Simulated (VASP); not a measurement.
# GaP (sol) (Imm2) in VASP: further runs

GaP (sol) is run at these levels: PBEsol; tasks: relaxation of the atoms.

Everything below comes from runs of VASP 6.6.1. Logs are shortened: lines on timing, memory, paths and dates and some standing lists are left out, and cuts for length are marked.

### 1 The cell of the first run

The structure is orthorhombic, space group Imm2 (No. 44). The conventional cell has a = 3.807 Å, b = 3.855 Å, c = 5.452 Å, α = 90.00°, β = 90.00°, γ = 90.00°. Ga (site symmetry mm2) has 4 P at 2.34 to 2.36 Å within 3.1 Å. Within 3.1 Å of P (site symmetry mm2) lie 4 Ga at 2.34 to 2.36 Å.

### 2 Relaxation of the atoms, PBEsol (strained cell)

The input, INCAR:

```
PREC     = Accurate       # precision mode
ENCUT    = 450            # plane-wave cutoff, eV
EDIFF    = 1E-7           # SCF threshold, eV
ISMEAR   = 0              # smearing method
SIGMA    = 0.02           # smearing width, eV
LREAL    = False          # projectors in reciprocal space
LASPH    = True           # aspherical terms in the spheres
NELM     = 120            # most SCF steps
ALGO     = Normal         # electronic algorithm
ISIF     = 2              # what is computed and relaxed
LWAVE    = False          # write WAVECAR
LCHARG   = False          # write CHGCAR
GGA      = PS             # functional
IBRION   = 2              # ionic algorithm
NSW      = 60             # ionic steps
EDIFFG   = -0.002         # ionic threshold
GGA_COMPAT= False        
NELMIN   = 4
```

The input, KPOINTS:

```
Automatic mesh
0
Gamma
  8 8 8
```

The input, POSCAR:

```
GaP
1.0
   -0.0169951553      2.7090277628      2.7260229181
    2.7090277628     -0.0169951553      2.7260229181
    2.6920326074      2.6920326074      0.0000000000
Ga P
1 1
Direct
    0.0000000000      0.0000000000      0.0000000000
    0.2500000000      0.2500000000      0.2500000000
```

Potentials or basis: VASP PAW PBE potentials, release 64 (Ga_d, P).

Launch:

```console
cat potpaw_PBE.64/Ga_d/POTCAR potpaw_PBE.64/P/POTCAR > POTCAR
mpirun -np 1 vasp_std > vasp.out
```

OUTCAR:

```text
PREC = Accurate
   ENCUT = 450
   EDIFF = 1E-7
   ISMEAR = 0
   LREAL = False
   LASPH = True
   NELM = 120
   ISIF = 2
   GGA = PS
   IBRION = 2
   NSW = 60
   EDIFFG = -0.002
   NELMIN = 4

 ion  position               nearest neighbor table
   1  0.000  0.000  0.000-   2 2.34   2 2.34   2 2.36   2 2.36
   2  0.250  0.250  0.250-   1 2.34   1 2.34   1 2.36   1 2.36

  LATTYP: Found a body centered orthorhombic cell.
 ALAT       =     3.8071090237
 B/A-ratio  =     1.0126262626
 C/A-ratio  =     1.4320697942

  Lattice vectors:

 A1 = (   0.0169951553,  -2.7090277628,  -2.7260229181)
 A2 = (  -0.0169951554,   2.7090277627,  -2.7260229181)
 A3 = (   2.7090277628,  -0.0169951553,   2.7260229181)

Analysis of symmetry for initial positions (statically):
=====================================================================
 Subroutine PRICEL returns:
 Original cell was already a primitive cell.

 Routine SETGRP: Setting up the symmetry group for a
 body centered orthorhombic supercell.

 Subroutine GETGRP returns: Found  4 space group operations
 (whereof  4 operations were pure point group operations)
 out of a pool of  8 trial point group operations.

The static configuration has the point symmetry C_2v.

Analysis of symmetry for dynamics (positions and initial velocities):
=====================================================================
 Subroutine PRICEL returns:
 Original cell was already a primitive cell.

 Routine SETGRP: Setting up the symmetry group for a
 body centered orthorhombic supercell.

 Subroutine GETGRP returns: Found  4 space group operations
 (whereof  4 operations were pure point group operations)
 out of a pool of  8 trial point group operations.

The dynamic configuration has the point symmetry C_2v.

 Subroutine INISYM returns: Found  4 space group operations
 (whereof  4 operations are pure point group operations),
 and found     1 'primitive' translations

----------------------------------------------------------------------------------------

                                     Primitive cell

  volume of cell :      40.0101

  direct lattice vectors                    reciprocal lattice vectors
    -0.016995155  2.709027763  2.726022918    -0.183417387  0.183417387  0.183417387
     2.709027763 -0.016995155  2.726022918     0.183417387 -0.183417387  0.183417387
     2.692032607  2.692032607  0.000000000     0.185733263  0.185733263 -0.183417387

  length of vectors
     3.843217559  3.843217559  3.807109024     0.317688233  0.317688233  0.320367957

  position of ions in fractional coordinates (direct lattice)
     0.000000000  0.000000000  0.000000000
     0.250000000  0.250000000  0.250000000

  ion indices of the primitive-cell ions
   primitive index   ion index
                 1           1
                 2           2

----------------------------------------------------------------------------------------

 KPOINTS: Automatic mesh

Automatic generation of k-mesh.
 Grid dimensions read from file:
 generate k-points for:    8    8    8

 Generating k-lattice:

  Cartesian coordinates                     Fractional coordinates (reciprocal lattice)
    -0.022927173  0.022927173  0.022927173     0.125000000  0.000000000  0.000000000
     0.022927173 -0.022927173  0.022927173     0.000000000  0.125000000  0.000000000
     0.023216658  0.023216658 -0.022927173     0.000000000  0.000000000  0.125000000

  Length of vectors
     0.039711029  0.039711029  0.040045995

  Shift w.r.t. Gamma in fractional coordinates (k-lattice)
     0.000000000  0.000000000  0.000000000

 Subroutine IBZKPT returns following result:
 ===========================================

 Found     95 irreducible k-points:

 Following reciprocal coordinates:
            Coordinates               Weight
  0.000000  0.000000  0.000000      1.000000
  0.125000 -0.000000  0.000000      4.000000
  0.250000 -0.000000  0.000000      4.000000
  0.375000 -0.000000  0.000000      4.000000
  0.500000 -0.000000  0.000000      2.000000
  0.125000  0.125000  0.000000      2.000000
[... 16 lines left out ...]
  0.125000  0.000000  0.125000      4.000000
  0.250000  0.000000  0.125000      8.000000
 [... further k-points ...]
   k-points           NKPTS =     95   k-points in BZ     NKDIM =     95   number of bands    NBANDS=     13
   number of dos      NEDOS =    301   number of ions     NIONS =      2
   total plane-waves  NPLWV =  21952
   dimension x,y,z NGX =    28 NGY =   28 NGZ =   28
   dimension x,y,z NGXF=    56 NGYF=   56 NGZF=   56
   ions per type =               1   1
   NGX,Y,Z   is equivalent  to a cutoff of  12.11, 12.11, 12.23 a.u.
   NGXF,Y,Z  is equivalent  to a cutoff of  24.22, 24.22, 24.45 a.u.
 SYSTEM =  unknown system
   PREC   = accura    normal or accurate (medium, high low for compatibility)
   ISTART =      0    job   : 0-new  1-cont  2-samecut
   ICHARG =      2    charge: 1-file 2-atom 10-const
   ISPIN  =      1    spin polarized calculation?
   LNONCOLLINEAR =      F non collinear calculations
   LSORBIT =      F    spin-orbit coupling
   LASPH  =      T    aspherical Exc in radial PAW
   ENCUT  =  450.0 eV  33.07 Ry    5.75 a.u.   6.65  6.65  6.59*2*pi/ulx,y,z
   NELM   =    120;   NELMIN=  4; NELMDL= -5     # of ELM steps
   EDIFF  = 0.1E-06   stopping-criterion for ELM
   LREAL  =      F    real-space projection
   EDIFFG = -.2E-02   stopping-criterion for IOM
   NSW    =     60    number of steps for IOM
   IBRION =      2    ionic relax: 0-MD 1-quasi-New 2-CG
   NFREE  =      1    steps in history (QN), initial steepest desc. (CG)
   ISIF   =      2    stress and relaxation
   ISYM   =      2    0-nonsym 1-usesym 2-fastsym
   POTIM  = 0.5000    time-step for ionic-motion
   TEBEG  =    0.0;   TEEND  =   0.0 temperature during run
   PSTRESS=    0.0 pullay stress
   NELECT =      18.0000    total number of electrons
   NUPDOWN=      -1.0000    fix difference up-down
   EMIN   =  10.00;   EMAX   =-10.00  energy-range for DOS
   EFERMI =   0.00;   METHOD = LEGACY
   ISMEAR =     0;   SIGMA  =   0.02  broadening in eV -4-tet -1-fermi 0-gaus
   EFERMI_NEDOS =   21; number of points for ismear=-14 and -15
   IALGO  =     38    algorithm
   IMIX   =      4    mixing-type and parameters
     AMIX     =   0.40;   BMIX     =  1.00
     AMIX_MAG =   1.60;   BMIX_MAG =  1.00
  volume/ion in A,a.u.               =      20.01       135.00
  Fermi-wavevector in a.u.,A,eV,Ry     =   1.254419  2.370508 21.409673  1.573567
  Thomas-Fermi vector in A             =   2.388225
   LORBIT       =      0    0 simple, 1 ext, 2 COOP (PROOUT), +10 PAW based schemes
   GGA     = PS    functional components
   LHFCALC =     F    Hartree Fock is set to
   AEXX    =    0.0000 exact exchange contribution
   IVDW    =     0    specifies the selected vdW correction
   LEPSILON=     F    determine dielectric tensor
   LRPA    =     F    only Hartree local field effects (RPA)
 conjugate gradient relaxation of ions
 non-spin polarized calculation
 Gauss-broadening in eV      SIGMA  =   0.02
  energy-cutoff  :      450.00
  volume of cell :       40.01
 maximum number of plane-waves:       891
   NGX = 13   NGY = 13   NGZ = 13

--------------------------------------- Ionic step        1  -------------------------------------------

 number of electron      18.0000011 magnetization

 Free energy of the ion-electron system (eV)
  ---------------------------------------------------
  ext. energy  EPLUGINS =         0.00000000
  ---------------------------------------------------
  free energy    TOTEN  =        -9.91823702 eV

  energy without entropy =       -9.91823702  energy(sigma->0) =       -9.91823702

------------------------ aborting loop because EDIFF is reached ----------------------------------------

  FORCE on cell =-STRESS in cart. coord.  units (eV):
  Direction    XX          YY          ZZ          XY          YZ          ZX
  --------------------------------------------------------------------------------------
  -------------------------------------------------------------------------------------
  Total        0.1170300      0.1170300     -0.0035599      0.2903733     -0.0000000     -0.0000000
  in kB        4.6863920      4.6863920     -0.1425538     11.6278113     -0.0000000     -0.0000000
  external PRESSURE =       3.0767434 kB  Pullay stress =       0.0000000 kB
[... 57 lines left out ...]
  energy  without entropy=       -9.9187091398  energy(sigma->0) =       -9.91870914

--------------------------------------- Ionic step        3  -------------------------------------------

 number of electron      18.0000010 magnetization

 Free energy of the ion-electron system (eV)
  ---------------------------------------------------
  ext. energy  EPLUGINS =         0.00000000
  ---------------------------------------------------
  free energy    TOTEN  =        -9.91870934 eV

  energy without entropy =       -9.91870934  energy(sigma->0) =       -9.91870934

 E-fermi :   4.8302     XC(G=0): -10.0743

 val. band max:        4.7527045913   @ k =   0.0000   0.0000   0.0000
 cond. band min:       6.1665998744   @ k =   0.5000   0.0000   0.5000
 fundamental gap:      1.4138952831
 Fermi energy:         4.8302458096

 k-point     1 :       0.0000    0.0000    0.0000
  band No.  band energies     occupation
      1      -9.8746      2.00000
      2      -9.8729      2.00000
      3      -9.8724      2.00000
      4      -9.7693      2.00000
      5      -9.7686      2.00000
      6      -7.9241      2.00000
      7       4.6507      2.00000
      8       4.6635      2.00000
      9       4.7527      2.00000
     10       6.5283      0.00000
     11       8.4342      0.00000
     12       8.5291      0.00000
     13       8.5841      0.00000
[... 353 lines left out ...]
 k-point    24 :       0.2500    0.0000    0.1250
  band No.  band energies     occupation
      1      -9.9213      2.00000
      2      -9.8554      2.00000
      3      -9.8529      2.00000
      4      -9.7769      2.00000
      5      -9.7623      2.00000
      6      -7.1916      2.00000
      7       1.3442      2.00000
      8       3.4984      2.00000
      9       3.5851      2.00000
     10       7.5939      0.00000
     11       8.6304      0.00000
     12      10.2284      0.00000
     13      10.3266      0.00000

 [... further k-points ...]

------------------------ aborting loop because EDIFF is reached ----------------------------------------

  FORCE on cell =-STRESS in cart. coord.  units (eV):
  Direction    XX          YY          ZZ          XY          YZ          ZX
  --------------------------------------------------------------------------------------
  -------------------------------------------------------------------------------------
  Total        0.1133181      0.1133181     -0.0076310      0.2149809     -0.0000000     -0.0000000
  in kB        4.5377492      4.5377492     -0.3055785      8.6087719     -0.0000000     -0.0000000
  external PRESSURE =       2.9233067 kB  Pullay stress =       0.0000000 kB
[... 17 lines left out ...]
  FREE ENERGIE OF THE ION-ELECTRON SYSTEM (eV)
  ---------------------------------------------------
  free  energy   TOTEN  =        -9.9187093371 eV

  energy  without entropy=       -9.9187093370  energy(sigma->0) =       -9.91870934

 reached required accuracy - stopping structural energy minimisation
```

Run time: 2.3 min. Hardware: 1 thread of AMD EPYC 7R13, shared host; peak memory 0.15 GiB.

What came out:

- Free energy: -9.9187 eV
- Energy gained by relaxing: 0.2 meV/atom
- Ionic steps: 3
- Pressure after relaxing: 0.3 GPa
- Band gap on the k mesh: 1.41 eV, indirect (least direct gap 1.78 eV)

Stress tensor (GPa, compression positive):
```
 0.45  0.86  0.00
 0.86  0.45  0.00
 0.00  0.00 -0.03
```

The path:
```tsv
step	energy change (eV)	largest force (eV/Å)	pressure (GPa)
1	0.0000	0.0979	0.31
2	-0.0005	0.0021	0.29
3	-0.0005	0.0000	0.29
```

Final structure:
```
Ga P
1.0
    -0.01700    2.70903    2.72602
     2.70903   -0.01700    2.72602
     2.69203    2.69203    0.00000
Ga P
1 1
Direct
  0.99911 0.99911 0.00089
  0.25089 0.25089 0.24911
```

Caveat: the cell differs from its parent crystal (strained cell); the PAW data sets were made with another functional, which shifts forces and pressure a little.

### 3 Relaxation of the atoms, PBEsol (strained cell)

The input, INCAR:

```
PREC = Accurate ; ENCUT = 450
EDIFF = 1E-7 ; ISMEAR = 0
SIGMA = 0.02 ; LREAL = False
LASPH = True ; NELM = 120
ALGO = Normal ; ISIF = 2
LWAVE = False ; LCHARG = False
GGA = PS ; IBRION = 2
NSW = 60 ; EDIFFG = -0.002
GGA_COMPAT = False ; NELMIN = 4
```

The input, KPOINTS:

```
regular mesh
0
Gamma
  8 8 8
```

The input, POSCAR:

```
GaP
1.0
   -0.0144149773      2.7064475847      2.7308256078
    2.7064475847     -0.0144149773      2.7308256078
    2.6920326074      2.6920326074      0.0000000000
Ga P
1 1
Direct
   -0.0007726324     -0.0007726324      0.0007726324
    0.2507726324      0.2507726324      0.2492273676
```

Potentials or basis: VASP PAW PBE potentials, release 64 (Ga_d, P).

Launch:

```console
cat potpaw_PBE.64/Ga_d/POTCAR potpaw_PBE.64/P/POTCAR > POTCAR
mpirun -np 1 vasp_std > vasp.out
```

Wall time 1.9 min (1 thread of AMD EPYC 7R13, shared host); peak memory 0.15 GiB.

The run converged. Its results:

* Free energy: -9.9188 eV
* Energy gained by relaxing: 0.0 meV/atom
* Ionic steps: 2
* Pressure after relaxing: 0.3 GPa
* Band gap on the k mesh: 1.41 eV, indirect (least direct gap 1.78 eV)

Stress tensor (GPa, compression positive):
```
 0.53  0.73  0.00
 0.73  0.53  0.00
 0.00  0.00 -0.16
```

Final structure:
```
Ga P
1.0
    -0.01441    2.70645    2.73083
     2.70645   -0.01441    2.73083
     2.69203    2.69203    0.00000
Ga P
1 1
Direct
  0.99925 0.99925 0.00075
  0.25075 0.25075 0.24925
```

Levels at points of the mesh, in eV from the valence-band top:
```
           k point  band 7  band 8  band 9  band 10  band 11  band 12
(0.00, 0.00, 0.00)   -0.10   -0.09    0.00     1.78     3.69     3.78
(0.50, 0.00, 0.00)   -6.84   -1.24   -1.12     1.61     4.57     4.67
(0.50, 0.50, 0.00)   -6.97   -2.84   -2.71     1.44     1.73    10.56
(0.00, 0.00, 0.50)   -6.81   -1.25   -1.21     1.51     4.54     4.58
(0.50, 0.00, 0.50)   -6.91   -2.84   -2.83     1.41     1.61    10.55
```

Caveat: the cell differs from its parent crystal (strained cell); the PAW data sets were made with another functional, which shifts forces and pressure a little.
